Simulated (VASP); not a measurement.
# ZrVB (P4/nmm) in VASP: single point with r2SCAN

Aim: the single point of ZrVB with r2SCAN.

Program: VASP 6.6.1. These are calculated values, not measurements. Logs are shortened: lines on timing, memory, paths and dates and some standing lists are left out, and cuts for length are marked.

## (1) The cell of the first run

The structure is tetragonal, space group P4/nmm (No. 129). The conventional cell has a = 3.482 Å, b = 3.482 Å, c = 6.796 Å, α = 90.00°, β = 90.00°, γ = 90.00°. V (site symmetry -4m2) has 4 B at 2.46 Å and 4 V at 2.46 Å and 4 Zr at 3.00 Å within 3.2 Å. Within 3.5 Å of Zr (site symmetry 4mm) lie 5 B at 2.56 to 2.62 Å and 4 V at 3.00 Å and 8 Zr at 3.11 to 3.48 Å. Within 3.2 Å of B (site symmetry 4mm) lie 4 V at 2.46 Å and 5 Zr at 2.56 to 2.62 Å.

## (2) Single point, r2SCAN

Contents of POSCAR:

```
ZrVB
1.0
    3.4816720000      0.0000000000      0.0000000000
    0.0000000000      3.4816720000      0.0000000000
    0.0000000000      0.0000000000      6.7956200000
V Zr B
2 2 2
Direct
    0.0000000000      0.0000000000      0.0000000000
    0.5000000000      0.5000000000      0.0000000000
    0.5000000000      0.0000000000      0.6400000000
    0.0000000000      0.5000000000      0.3600000000
    0.5000000000      0.0000000000      0.2550000000
    0.0000000000      0.5000000000      0.7450000000
```

Contents of INCAR.step1:

```
SYSTEM = ZrVB
  PREC = Accurate
  ENCUT = 550
  ISMEAR = -1
  SIGMA = 0.1
  LREAL = .False.
  LASPH = .True.
  NELM = 120
  NBANDS = 37
  GGA = PE
  ALGO = Normal
  EDIFF = 1E-5
  LWAVE = .True.
  LCHARG = .False.
  GGA_COMPAT = .False.
```

Contents of INCAR.step2:

```
SYSTEM = ZrVB
  PREC = Accurate
  ENCUT = 550
  EDIFF = 1E-6
  ISMEAR = -1
  SIGMA = 0.1
  LREAL = .False.
  LASPH = .True.
  NELM = 120
  ALGO = Normal
  ISIF = 2
  LWAVE = .False.
  LCHARG = .False.
  METAGGA = R2SCAN
  LMIXTAU = .True.
  NBANDS = 37
  ISTART = 1
  GGA_COMPAT = .False.
```

Contents of KPOINTS:

```
regular mesh
0
Gamma
  10 10 5
  0 0 0
```

Potentials or basis: VASP PAW PBE potentials, release 64 (V_sv, Zr_sv, B).

Run with:

```bash
$ cat potpaw_PBE.64/V_sv/POTCAR potpaw_PBE.64/Zr_sv/POTCAR potpaw_PBE.64/B/POTCAR > POTCAR
$ cp INCAR.step1 INCAR
$ mpirun -np 1 vasp_std > vasp.out
$ cp INCAR.step2 INCAR
$ mpirun -np 1 vasp_std > vasp.out
```

OUTCAR:

```text
SYSTEM = ZrVB
   PREC = Accurate
   ENCUT = 550
   EDIFF = 1E-6
   ISMEAR = -1
   LREAL = .False.
   LASPH = .True.
   NELM = 120
   ISIF = 2
   METAGGA = R2SCAN
   ISTART = 1

 ion  position               nearest neighbor table
   1  0.000  0.000  0.000-   5 2.46   6 2.46   6 2.46   5 2.46   2 2.46   2 2.46   2 2.46   2 2.46
                             3 3.00   3 3.00   4 3.00   4 3.00
   2  0.500  0.500  0.000-   5 2.46   6 2.46   5 2.46   6 2.46   1 2.46   1 2.46   1 2.46   1 2.46
                             3 3.00   4 3.00   3 3.00   4 3.00
   3  0.500  0.000  0.640-   6 2.56   6 2.56   6 2.56   6 2.56   5 2.62   1 3.00   1 3.00   2 3.00
                             2 3.00   4 3.11   4 3.11   4 3.11   4 3.11
   4  0.000  0.500  0.360-   5 2.56   5 2.56   5 2.56   5 2.56   6 2.62   1 3.00   2 3.00   2 3.00
                             1 3.00   3 3.11   3 3.11   3 3.11   3 3.11
   5  0.500  0.000  0.255-   1 2.46   2 2.46   2 2.46   1 2.46   4 2.56   4 2.56   4 2.56   4 2.56
                             3 2.62
   6  0.000  0.500  0.745-   1 2.46   2 2.46   1 2.46   2 2.46   3 2.56   3 2.56   3 2.56   3 2.56
                             4 2.62

  LATTYP: Found a simple tetragonal cell.
 ALAT       =     3.4816720000
 C/A-ratio  =     1.9518265937

  Lattice vectors:

 A1 = (   3.4816720000,   0.0000000000,   0.0000000000)
 A2 = (   0.0000000000,   3.4816720000,   0.0000000000)
 A3 = (   0.0000000000,   0.0000000000,   6.7956200000)

Analysis of symmetry for initial positions (statically):
=====================================================================
 Subroutine PRICEL returns:
 Original cell was already a primitive cell.

 Routine SETGRP: Setting up the symmetry group for a
 simple tetragonal supercell.

 Subroutine GETGRP returns: Found 16 space group operations
 (whereof  8 operations were pure point group operations)
 out of a pool of 16 trial point group operations.

The static configuration has the point symmetry D_2d.
 The point group associated with its full space group is D_4h.

Analysis of symmetry for dynamics (positions and initial velocities):
=====================================================================
 Subroutine PRICEL returns:
 Original cell was already a primitive cell.

 Routine SETGRP: Setting up the symmetry group for a
 simple tetragonal supercell.

 Subroutine GETGRP returns: Found 16 space group operations
 (whereof  8 operations were pure point group operations)
 out of a pool of 16 trial point group operations.

The dynamic configuration has the point symmetry D_2d.
 The point group associated with its full space group is D_4h.

[... 110 lines left out ...]
   IBRION =     -1    ionic relax: 0-MD 1-quasi-New 2-CG
   NFREE  =      0    steps in history (QN), initial steepest desc. (CG)
   ISIF   =      2    stress and relaxation
   ISYM   =      2    0-nonsym 1-usesym 2-fastsym
   POTIM  = 0.5000    time-step for ionic-motion
   TEBEG  =    0.0;   TEEND  =   0.0 temperature during run
   PSTRESS=    0.0 pullay stress
   NELECT =      56.0000    total number of electrons
   NUPDOWN=      -1.0000    fix difference up-down
   EMIN   =  10.00;   EMAX   =-10.00  energy-range for DOS
   EFERMI =   0.00;   METHOD = LEGACY
   ISMEAR =    -1;   SIGMA  =   0.10  broadening in eV -4-tet -1-fermi 0-gaus
   EFERMI_NEDOS =   21; number of points for ismear=-14 and -15
   IALGO  =     38    algorithm
   IMIX   =      4    mixing-type and parameters
     AMIX     =   0.40;   BMIX     =  1.00
     AMIX_MAG =   1.60;   BMIX_MAG =  1.00
  volume/ion in A,a.u.               =      13.73        92.65
  Fermi-wavevector in a.u.,A,eV,Ry     =   1.439470  2.720204 28.192271  2.072073
  Thomas-Fermi vector in A             =   2.558322
   LORBIT       =      0    0 simple, 1 ext, 2 COOP (PROOUT), +10 PAW based schemes
   METAGGA = R2SCAN    functional components
   LHFCALC =     F    Hartree Fock is set to
   AEXX    =    0.0000 exact exchange contribution
   IVDW    =     0    specifies the selected vdW correction
   LEPSILON=     F    determine dielectric tensor
   LRPA    =     F    only Hartree local field effects (RPA)
 non-spin polarized calculation
  energy-cutoff  :      550.00
  volume of cell :       82.38
 maximum number of plane-waves:      2440
 NGX is ok and might be reduce to    28

 number of electron      55.9999989 magnetization

 Free energy of the ion-electron system (eV)
  ---------------------------------------------------
  ext. energy  EPLUGINS =         0.00000000
  ---------------------------------------------------
  free energy    TOTEN  =       -91.44835045 eV

  energy without entropy =      -91.28728762  energy(sigma->0) =      -91.36781903

 E-fermi :   9.0320     XC(G=0): -13.1417

 val. band max:        9.0310611736   @ k =   0.5000   0.1000   0.2000
 cond. band min:       9.0391969383   @ k =   0.4000   0.3000   0.0000
 fundamental gap:      0.0081357647
 Fermi energy:         9.0319844410

 k-point     1 :       0.0000    0.0000    0.0000
  band No.  band energies     occupation
      1     -57.3920      2.00000
      2     -57.0836      2.00000
      3     -40.5750      2.00000
      4     -40.4316      2.00000
      5     -30.3989      2.00000
      6     -30.3989      2.00000
[... 949 lines left out ...]
     36      12.5699      0.00000
     37      12.6708      0.00000

 [... further k-points ...]

------------------------ aborting loop because EDIFF is reached ----------------------------------------

  FORCE on cell =-STRESS in cart. coord.  units (eV):
  Direction    XX          YY          ZZ          XY          YZ          ZX
  --------------------------------------------------------------------------------------
  -------------------------------------------------------------------------------------
  Total       -1.4592865     -1.4592865     -0.7685674      0.0000000      0.0000000      0.0000000
  in kB      -28.3822198    -28.3822198    -14.9481610      0.0000000      0.0000000      0.0000000
  external PRESSURE =     -23.9042002 kB  Pullay stress =       0.0000000 kB

 VOLUME and BASIS-vectors are now :
 -----------------------------------------------------------------------------
  energy-cutoff  :      550.00
  volume of cell :       82.38
      direct lattice vectors                 reciprocal lattice vectors
     3.481672000  0.000000000  0.000000000     0.287218325  0.000000000  0.000000000
     0.000000000  3.481672000  0.000000000     0.000000000  0.287218325  0.000000000
     0.000000000  0.000000000  6.795620000     0.000000000  0.000000000  0.147153608

 POSITION                                       TOTAL-FORCE (eV/Angst)
 -----------------------------------------------------------------------------------
      0.00000      0.00000      0.00000         0.000000      0.000000      0.000000
      1.74084      1.74084      0.00000         0.000000     -0.000000      0.000000
      1.74084      0.00000      4.34920         0.000000      0.000000      0.894184
      0.00000      1.74084      2.44642        -0.000000      0.000000     -0.894184
      1.74084      0.00000      1.73288         0.000000     -0.000000     -0.893701
      0.00000      1.74084      5.06274         0.000000      0.000000      0.893701
 -----------------------------------------------------------------------------------
    total drift:                                0.000000      0.000000      0.000000

  FREE ENERGIE OF THE ION-ELECTRON SYSTEM (eV)
  ---------------------------------------------------
  free  energy   TOTEN  =       -91.4483504516 eV

  energy  without entropy=      -91.2872876181  energy(sigma->0) =      -91.36781903
```

OUTCAR.step1:

```text
SYSTEM = ZrVB
   PREC = Accurate
   ENCUT = 550
   ISMEAR = -1
   LREAL = .False.
   LASPH = .True.
   NELM = 120
[... 1204 lines left out ...]
      0.00000      1.74084      2.44642         0.000000     -0.000000     -0.750412
      1.74084      0.00000      1.73288         0.000000      0.000000     -0.836591
      0.00000      1.74084      5.06274         0.000000      0.000000      0.836591
 -----------------------------------------------------------------------------------
    total drift:                                0.000000      0.000000      0.000000

  FREE ENERGIE OF THE ION-ELECTRON SYSTEM (eV)
  ---------------------------------------------------
  free  energy   TOTEN  =       -51.1731042946 eV

  energy  without entropy=      -50.9950009496  energy(sigma->0) =      -51.08405262
```

OSZICAR.step1:

```text
N       E                     dE             d eps       ncg     rms          rms(c)
DAV:   1     0.695283036961E+03    0.69528E+03   -0.30639E+04  4662   0.167E+03
DAV:   2    -0.715493126377E+01   -0.70244E+03   -0.68495E+03  4792   0.516E+02
DAV:   3    -0.569034408875E+02   -0.49749E+02   -0.48420E+02  7336   0.126E+02
DAV:   4    -0.596141896796E+02   -0.27107E+01   -0.26999E+01  6732   0.222E+01
DAV:   5    -0.597470172123E+02   -0.13283E+00   -0.13278E+00  6644   0.418E+00    0.365E+01
DAV:   6    -0.612428393055E+02   -0.14958E+01   -0.12687E+02  6038   0.511E+01    0.290E+01
DAV:   7    -0.541831373095E+02    0.70597E+01   -0.14261E+02  6463   0.513E+01    0.165E+01
DAV:   8    -0.516851595245E+02    0.24980E+01   -0.12309E+01  5930   0.133E+01    0.852E+00
DAV:   9    -0.511806944790E+02    0.50447E+00   -0.22331E+00  6286   0.779E+00    0.182E+00
DAV:  10    -0.511729962205E+02    0.76983E-02   -0.15390E-01  5742   0.204E+00    0.681E-01
DAV:  11    -0.511730356994E+02   -0.39479E-04   -0.15176E-02  6469   0.613E-01    0.180E-01
DAV:  12    -0.511731281640E+02   -0.92465E-04   -0.12617E-03  6239   0.204E-01    0.526E-02
DAV:  13    -0.511731084791E+02    0.19685E-04   -0.27832E-04  5809   0.820E-02    0.185E-02
DAV:  14    -0.511731042946E+02    0.41845E-05   -0.22087E-05  3778   0.293E-02
   1 F= -.51173104E+02 E0= -.51084053E+02  d E =-.178103E+00
```

It took 13 min on 1 thread of Oxide Virtual Turin-like, shared host; peak memory 0.3 GiB.

Results:

```
Free energy            : -91.4484 eV
Pressure               : -2.4 GPa
Largest force          : 0.894 eV/Å
Band gap on the k mesh : zero (bands 28 and 29 overlap by 1.25 eV)
```

Forces in eV/Å, atoms in the order of the input:
```
V    0.000  0.000  0.000
V    0.000  0.000  0.000
Zr   0.000  0.000  0.894
Zr   0.000  0.000 -0.894
B    0.000  0.000 -0.894
B    0.000  0.000  0.894
```

Caveat: the PAW data sets were made with another functional, which shifts forces and pressure a little.
